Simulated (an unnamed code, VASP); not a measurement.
## K3Pd: VASP beside the unnamed code

The input INCAR:

```
PREC = Accurate
ENCUT = 600
EDIFF = 1E-7
ISMEAR = 0
SIGMA = 0.1
LREAL = False
LASPH = True
NELM = 80
ALGO = Fast
ISIF = 3
LWAVE = False
LCHARG = False
GGA = PE
IBRION = 2
NSW = 100
EDIFFG = -0.01
KPAR = 2
```

The input KPOINTS:

```
regular mesh
0
Gamma
  6 6 8
```

Contents of POSCAR:

```
K3Pd
1.0
    8.0916161573      0.0000000000      0.0000000000
   -4.0458080787      7.0075451499      0.0000000000
    0.0000000000      0.0000000000      5.5899362921
K Pd
6 2
Direct
    0.8137403954      0.6274807909      0.2500000000
    0.1862596046      0.8137403954      0.7500000000
    0.3725192091      0.1862596046      0.2500000000
    0.1862596046      0.3725192091      0.7500000000
    0.8137403954      0.1862596046      0.2500000000
    0.6274807909      0.8137403954      0.7500000000
    0.3333333333      0.6666666667      0.2500000000
    0.6666666667      0.3333333333      0.7500000000
```

Input for the unnamed code:

```yaml
crystal:
  lattice:
    - [8.0916161573, 0.0, 0.0]
    - [-4.0458080787, 7.0075451499, 0.0]
    - [0.0, 0.0, 5.5899362921]
  atoms:
    - { symbol: K, position: [0.8137403954, 0.6274807909, 0.25] }
    - { symbol: K, position: [0.1862596046, 0.8137403954, 0.75] }
    - { symbol: K, position: [0.3725192091, 0.1862596046, 0.25] }
    - { symbol: K, position: [0.1862596046, 0.3725192091, 0.75] }
    - { symbol: K, position: [0.8137403954, 0.1862596046, 0.25] }
    - { symbol: K, position: [0.6274807909, 0.8137403954, 0.75] }
    - { symbol: Pd, position: [0.3333333333, 0.6666666667, 0.25] }
    - { symbol: Pd, position: [0.6666666667, 0.3333333333, 0.75] }
basis:
  ecutwfc: 420
kpoints:
  mp_grid: { grid: [6, 6, 8] }
hamiltonian:
  xc: pbe
scf:
  occupations: { method: gaussian, width: 0.1 }
output:
  forces: true
  stress: true
  eigenvalues: true
  write_density: true
  write_potential: true
  elf: true
  volumetric_format: npy
relax:
  adjacent_minimum: "off"
  f_tol: 0.01
  max_steps: 80
  cell: { stress_tol: 0.05 }
```

Alike in both runs: task relaxation of cell and atoms; functional PBE; k mesh 6 × 6 × 8; occupations gaussian, width 0.1 eV; no spin polarisation.

```csv
,VASP,unnamed code
version,VASP 6.6.1,unnamed code
potentials or method,"VASP PAW PBE potentials, release 64 (K_sv, Pd)","scalar-relativistic, plane waves, PAW"
plane-wave cutoff (eV),600,420
valence electrons in the cell,74,90
```

|  | VASP | unnamed code | unnamed code less VASP |
| --- | --- | --- | --- |
| gap on the k mesh at the Fermi level, each at its own relaxed structure (eV) | none | none | - |
| relaxed volume (Å³/atom) | 41.68 | 41.99 | +0.308 |
| relaxed length of the cell vector where the two differ most in proportion (Å) | 5.448 | 5.407 | -0.0419 |

A gap of «none» marks a metal or a gap that the smearing closes. VASP's potentials hold 74 valence electrons a cell and the unnamed code's 90, so a difference there can come from the potentials and not from the codes.

Run times:

|  | VASP | unnamed code |
| --- | --- | --- |
| wall time | not given | 81 s |
| run on | 2 cores (one MPI rank each) | 1 thread |
| processor | AMD EPYC 9R45 (Zen 5) | AMD EPYC 9B45 (Zen 5) |
| launch command | `mpirun -np 2 vasp_std > vasp.out` | `dft run input.yaml --threads 1 --pin off --max-ram 2560MiB --backend cpu --events-out ev --progress --plain --runs-dir out` |

Each run was timed once on a shared host, so it is rough. The unnamed code's time covers its whole relaxation, of 7 steps. The unnamed code was a development build.
